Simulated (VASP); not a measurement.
# Mn3Sb (Pm-3m) in VASP: single point with r2SCAN

Aim: the single point of Mn3Sb with r2SCAN.

Everything below comes from runs of VASP 6.6.1. Logs are shortened: lines on timing, memory, paths and dates and some standing lists are left out, and cuts for length are marked.

**1. The cell of the first run**

The structure is cubic, space group Pm-3m (No. 221). The conventional cell has a = 4.002 Å, b = 4.002 Å, c = 4.002 Å, α = 90.00°, β = 90.00°, γ = 90.00°. Mn (site symmetry 4/mmm) has 8 Mn at 2.83 Å and 4 Sb at 2.83 Å within 3.7 Å. Sb (site symmetry m-3m) has 12 Mn at 2.83 Å within 3.7 Å.

**2. Single point, r2SCAN, collinear spin, ferromagnetic start**

The input, POSCAR:

```
Mn3Sb
1.0
    4.0017000000      0.0000000000      0.0000000000
    0.0000000000      4.0017000000      0.0000000000
    0.0000000000      0.0000000000      4.0017000000
Mn Sb
3 1
Direct
    0.0000000000      0.5000000000      0.5000000000
    0.5000000000      0.0000000000      0.5000000000
    0.5000000000      0.5000000000      0.0000000000
    0.0000000000      0.0000000000      0.0000000000
```

The input, INCAR.step1:

```
SYSTEM = Mn3Sb
PREC = Accurate ; ENCUT = 520
ISMEAR = 0 ; SIGMA = 0.05
LREAL = .FALSE. ; LASPH = .TRUE.
NELM = 150 ; ISPIN = 2
MAGMOM = 4 4 4 0 ; LMAXMIX = 4
NBANDS = 34 ; GGA = PE
ALGO = Normal ; EDIFF = 1E-4
LWAVE = .TRUE. ; LCHARG = .FALSE.
```

The input, INCAR.step2:

```
SYSTEM = Mn3Sb
PREC = Accurate ; ENCUT = 520
EDIFF = 1E-6 ; ISMEAR = 0
SIGMA = 0.05 ; LREAL = .FALSE.
LASPH = .TRUE. ; NELM = 150
ALGO = Normal ; ISIF = 2
LWAVE = .FALSE. ; LCHARG = .TRUE.
ISPIN = 2 ; MAGMOM = 4 4 4 0
LORBIT = 11 ; LMAXMIX = 4
METAGGA = R2SCAN ; LMIXTAU = .TRUE.
LELF = .TRUE. ; LVHAR = .TRUE.
NBANDS = 34 ; ISTART = 1
```

The input, KPOINTS:

```
Automatic mesh
0
G
  8 8 8
  0 0 0
```

Potentials or basis: VASP PAW PBE potentials, release 64 (Mn_pv, Sb).

Launch:

```sh
> cat potpaw_PBE.64/Mn_pv/POTCAR potpaw_PBE.64/Sb/POTCAR > POTCAR
> cp INCAR.step1 INCAR
> mpirun -np 1 vasp_std > vasp.out
> cp INCAR.step2 INCAR
> mpirun -np 1 vasp_std > vasp.out
```

OUTCAR:

```text
SYSTEM = Mn3Sb
   PREC = Accurate
   ENCUT = 520
   EDIFF = 1E-6
   ISMEAR = 0
   LREAL = .FALSE.
   LASPH = .TRUE.
   NELM = 150
   ISIF = 2
   ISPIN = 2
   LORBIT = 11
   METAGGA = R2SCAN
   ISTART = 1

 ion  position               nearest neighbor table
   1  0.000  0.500  0.500-   2 2.83   3 2.83   4 2.83   3 2.83   4 2.83   2 2.83   4 2.83   4 2.83
                             2 2.83   3 2.83   3 2.83   2 2.83
   2  0.500  0.000  0.500-   1 2.83   3 2.83   4 2.83   3 2.83   4 2.83   1 2.83   3 2.83   3 2.83
                             1 2.83   4 2.83   4 2.83   1 2.83
   3  0.500  0.500  0.000-   1 2.83   2 2.83   4 2.83   1 2.83   2 2.83   2 2.83   4 2.83   2 2.83
                             1 2.83   4 2.83   1 2.83   4 2.83
   4  0.000  0.000  0.000-   1 2.83   2 2.83   3 2.83   1 2.83   2 2.83   1 2.83   3 2.83   1 2.83
                             2 2.83   3 2.83   2 2.83   3 2.83

  LATTYP: Found a simple cubic cell.
 ALAT       =     4.0017000000

  Lattice vectors:

 A1 = (   4.0017000000,   0.0000000000,   0.0000000000)
 A2 = (   0.0000000000,   4.0017000000,   0.0000000000)
 A3 = (   0.0000000000,   0.0000000000,   4.0017000000)

Analysis of symmetry for initial positions (statically):
=====================================================================
 Subroutine PRICEL returns:
 Original cell was already a primitive cell.

 Routine SETGRP: Setting up the symmetry group for a
 simple cubic supercell.

 Subroutine GETGRP returns: Found 48 space group operations
 (whereof 48 operations were pure point group operations)
 out of a pool of 48 trial point group operations.

The static configuration has the point symmetry O_h .

Analysis of symmetry for dynamics (positions and initial velocities):
=====================================================================
 Subroutine PRICEL returns:
 Original cell was already a primitive cell.

 Routine SETGRP: Setting up the symmetry group for a
 simple cubic supercell.

 Subroutine GETGRP returns: Found 48 space group operations
 (whereof 48 operations were pure point group operations)
 out of a pool of 48 trial point group operations.

The dynamic configuration has the point symmetry O_h .

Analysis of structural, dynamic, and magnetic symmetry:
=====================================================================
 Subroutine PRICEL returns:
 Original cell was already a primitive cell.

 Routine SETGRP: Setting up the symmetry group for a
 simple cubic supercell.

 Subroutine GETGRP returns: Found 48 space group operations
 (whereof 48 operations were pure point group operations)
 out of a pool of 48 trial point group operations.

The overall configuration has the point symmetry O_h .

 Subroutine INISYM returns: Found 48 space group operations
 (whereof 48 operations are pure point group operations),
 and found     1 'primitive' translations

----------------------------------------------------------------------------------------

                                     Primitive cell

  volume of cell :      64.0816

  direct lattice vectors                    reciprocal lattice vectors
     4.001700000  0.000000000  0.000000000     0.249893795  0.000000000  0.000000000
     0.000000000  4.001700000  0.000000000     0.000000000  0.249893795  0.000000000
     0.000000000  0.000000000  4.001700000     0.000000000  0.000000000  0.249893795

  length of vectors
     4.001700000  4.001700000  4.001700000     0.249893795  0.249893795  0.249893795

  position of ions in fractional coordinates (direct lattice)
     0.000000000  0.500000000  0.500000000
     0.500000000  0.000000000  0.500000000
     0.500000000  0.500000000  0.000000000
     0.000000000  0.000000000  0.000000000

  ion indices of the primitive-cell ions
   primitive index   ion index
                 1           1
                 2           2
                 3           3
                 4           4

----------------------------------------------------------------------------------------

 KPOINTS: Automatic mesh

Automatic generation of k-mesh.
 Grid dimensions read from file:
 generate k-points for:    8    8    8

[... 21 lines left out ...]
  0.125000  0.000000  0.000000      6.000000
  0.250000  0.000000  0.000000      6.000000
  0.375000  0.000000  0.000000      6.000000
  0.500000  0.000000  0.000000      3.000000
  0.125000  0.125000  0.000000     12.000000
[... 16 lines left out ...]
  0.375000  0.375000  0.125000     24.000000
  0.500000  0.375000  0.125000     24.000000
 [... further k-points ...]
   k-points           NKPTS =     35   k-points in BZ     NKDIM =     35   number of bands    NBANDS=     34
   number of dos      NEDOS =    301   number of ions     NIONS =      4
   total plane-waves  NPLWV =  27000
   dimension x,y,z NGX =    30 NGY =   30 NGZ =   30
   dimension x,y,z NGXF=    60 NGYF=   60 NGZF=   60
   ions per type =               3   1
   NGX,Y,Z   is equivalent  to a cutoff of  12.46, 12.46, 12.46 a.u.
   NGXF,Y,Z  is equivalent  to a cutoff of  24.93, 24.93, 24.93 a.u.
 SYSTEM =  Mn3Sb
   PREC   = accura    normal or accurate (medium, high low for compatibility)
   ISTART =      1    job   : 0-new  1-cont  2-samecut
   ICHARG =      0    charge: 1-file 2-atom 10-const
   ISPIN  =      2    spin polarized calculation?
   LNONCOLLINEAR =      F non collinear calculations
   LSORBIT =      F    spin-orbit coupling
   LASPH  =      T    aspherical Exc in radial PAW
   ENCUT  =  520.0 eV  38.22 Ry    6.18 a.u.   7.44  7.44  7.44*2*pi/ulx,y,z
   NELM   =    150;   NELMIN=  2; NELMDL=  0     # of ELM steps
   EDIFF  = 0.1E-05   stopping-criterion for ELM
   LREAL  =      F    real-space projection
   EDIFFG = 0.1E-04   stopping-criterion for IOM
   NSW    =      0    number of steps for IOM
   IBRION =     -1    ionic relax: 0-MD 1-quasi-New 2-CG
   NFREE  =      0    steps in history (QN), initial steepest desc. (CG)
   ISIF   =      2    stress and relaxation
   ISYM   =      2    0-nonsym 1-usesym 2-fastsym
   POTIM  = 0.5000    time-step for ionic-motion
   TEBEG  =    0.0;   TEEND  =   0.0 temperature during run
   PSTRESS=    0.0 pullay stress
   NELECT =      44.0000    total number of electrons
   NUPDOWN=      -1.0000    fix difference up-down
   EMIN   =  10.00;   EMAX   =-10.00  energy-range for DOS
   EFERMI =   0.00;   METHOD = LEGACY
   ISMEAR =     0;   SIGMA  =   0.05  broadening in eV -4-tet -1-fermi 0-gaus
   EFERMI_NEDOS =   21; number of points for ismear=-14 and -15
   IALGO  =     38    algorithm
   IMIX   =      4    mixing-type and parameters
     AMIX     =   0.40;   BMIX     =  1.00
     AMIX_MAG =   1.60;   BMIX_MAG =  1.00
  volume/ion in A,a.u.               =      16.02       108.11
  Fermi-wavevector in a.u.,A,eV,Ry     =   1.444268  2.729271 28.380539  2.085911
  Thomas-Fermi vector in A             =   2.562582
   LORBIT       =     11    0 simple, 1 ext, 2 COOP (PROOUT), +10 PAW based schemes
   METAGGA = R2SCAN    functional components
   LHFCALC =     F    Hartree Fock is set to
   AEXX    =    0.0000 exact exchange contribution
   IVDW    =     0    specifies the selected vdW correction
   LEPSILON=     F    determine dielectric tensor
   LRPA    =     F    only Hartree local field effects (RPA)
 spin polarized calculation
 Gauss-broadening in eV      SIGMA  =   0.05
  energy-cutoff  :      520.00
  volume of cell :       64.08
 maximum number of plane-waves:      1751
 NGX is ok and might be reduce to    30

 number of electron      44.0000094 magnetization       9.7904525

 number of electron      44.0000094 magnetization      10.7205626

 Free energy of the ion-electron system (eV)
  ---------------------------------------------------
  ext. energy  EPLUGINS =         0.00000000
  ---------------------------------------------------
  free energy    TOTEN  =       -70.11589951 eV

  energy without entropy =      -70.11346132  energy(sigma->0) =      -70.11468042

 E-fermi :   9.2442     XC(G=0): -12.8471

 val. band max:        9.2320360831   @ k =   0.5000   0.3750   0.2500
 cond. band min:       9.2554366368   @ k =   0.5000   0.2500   0.2500
 fundamental gap:      0.0234005537
 Fermi energy:         9.2442149874

 spin component 1

 k-point     1 :       0.0000    0.0000    0.0000
  band No.  band energies     occupation
      1     -42.7064      1.00000
      2     -42.7064      1.00000
      3     -42.7064      1.00000
      4     -42.6758      1.00000
      5     -42.6758      1.00000
      6     -42.6758      1.00000
[... 877 lines left out ...]
     33      16.4348      0.00000
     34      17.9066      0.00000

 [... further k-points ...]

 spin component 2

 k-point     1 :       0.0000    0.0000    0.0000
  band No.  band energies     occupation
      1     -37.6855      1.00000
      2     -37.6855      1.00000
      3     -37.6855      1.00000
      4     -37.6278      1.00000
      5     -37.6278      1.00000
      6     -37.6278      1.00000
[... 877 lines left out ...]
     33      18.2672      0.00000
     34      19.4266      0.00000

 [... further k-points ...]

------------------------ aborting loop because EDIFF is reached ----------------------------------------

  FORCE on cell =-STRESS in cart. coord.  units (eV):
  Direction    XX          YY          ZZ          XY          YZ          ZX
  --------------------------------------------------------------------------------------
  -------------------------------------------------------------------------------------
  Total        0.6645646      0.6645646      0.6645646     -0.0000000     -0.0000000      0.0000000
  in kB       16.6155300     16.6155300     16.6155300     -0.0000000     -0.0000000      0.0000000
  external PRESSURE =      16.6155300 kB  Pullay stress =       0.0000000 kB

 VOLUME and BASIS-vectors are now :
 -----------------------------------------------------------------------------
  energy-cutoff  :      520.00
  volume of cell :       64.08
      direct lattice vectors                 reciprocal lattice vectors
     4.001700000  0.000000000  0.000000000     0.249893795  0.000000000  0.000000000
     0.000000000  4.001700000  0.000000000     0.000000000  0.249893795  0.000000000
     0.000000000  0.000000000  4.001700000     0.000000000  0.000000000  0.249893795

 POSITION                                       TOTAL-FORCE (eV/Angst)
 -----------------------------------------------------------------------------------
      0.00000      2.00085      2.00085         0.000000      0.000000      0.000000
      2.00085      0.00000      2.00085         0.000000      0.000000      0.000000
      2.00085      2.00085      0.00000         0.000000      0.000000      0.000000
      0.00000      0.00000      0.00000         0.000000      0.000000      0.000000
 -----------------------------------------------------------------------------------
    total drift:                                0.000000      0.000000     -0.000000

  FREE ENERGIE OF THE ION-ELECTRON SYSTEM (eV)
  ---------------------------------------------------
  free  energy   TOTEN  =       -70.1158995137 eV

  energy  without entropy=      -70.1134613203  energy(sigma->0) =      -70.11468042

 total charge

# of ion       s       p       d       tot
------------------------------------------
    1        0.309   6.226   5.047  11.582
    2        0.309   6.226   5.047  11.582
    3        0.309   6.226   5.047  11.582
    4        1.066   1.351   0.090   2.508
--------------------------------------------------
tot          1.994  20.030  15.231  37.255

 magnetization (x)

# of ion       s       p       d       tot
------------------------------------------
    1       -0.001   0.010   3.556   3.565
    2       -0.001   0.010   3.556   3.565
    3       -0.001   0.010   3.556   3.565
    4        0.010  -0.154  -0.004  -0.149
--------------------------------------------------
tot          0.007  -0.124  10.663  10.546
```

Wall time 14 min (1 thread of Intel Xeon (Emerald Rapids), shared host); peak memory 0.27 GiB.

Results:

```yaml
Free_energy: -70.1159 eV
Pressure: 1.7 GPa
Net_moment: 10.72 μB per cell
Site_moments: Mn +3.56; Sb -0.15 μB
Valence_electrons_inside_the_program's_atomic_spheres: Mn 11.58; Sb 2.51
```

Levels at points of the mesh, in eV from the Fermi level:
Spin up:
| k point | band 26 | band 27 | band 28 | band 29 | band 30 | band 31 |
| --- | --- | --- | --- | --- | --- | --- |
| (0.00, 0.00, 0.00) | -0.92 | -0.92 | -0.92 | 1.24 | 4.63 | 4.63 |
| (0.50, 0.00, 0.00) | -0.92 | 1.44 | 1.44 | 1.97 | 3.91 | 3.91 |
| (0.50, 0.50, 0.00) | -1.77 | -0.61 | -0.61 | 3.11 | 3.77 | 6.16 |
| (0.50, 0.50, 0.50) | -1.26 | -1.26 | -1.18 | -0.75 | 2.56 | 2.56 |
Spin down:
| k point | band 15 | band 16 | band 17 | band 18 | band 19 | band 20 |
| --- | --- | --- | --- | --- | --- | --- |
| (0.00, 0.00, 0.00) | -1.43 | -1.43 | -0.63 | -0.63 | -0.63 | 1.99 |
| (0.50, 0.00, 0.00) | -0.22 | -0.12 | 0.31 | 0.31 | 1.29 | 1.37 |
| (0.50, 0.50, 0.00) | -0.29 | 0.28 | 0.28 | 0.68 | 0.68 | 1.91 |
| (0.50, 0.50, 0.50) | -2.28 | -2.28 | -1.01 | 1.29 | 1.29 | 1.29 |

Caveat: the PAW data sets were made with another functional, which shifts forces and pressure a little; spin-orbit coupling is left out, which moves the levels of the heavy elements; the run started ferromagnetic, and an antiferromagnetic order may lie lower in energy.
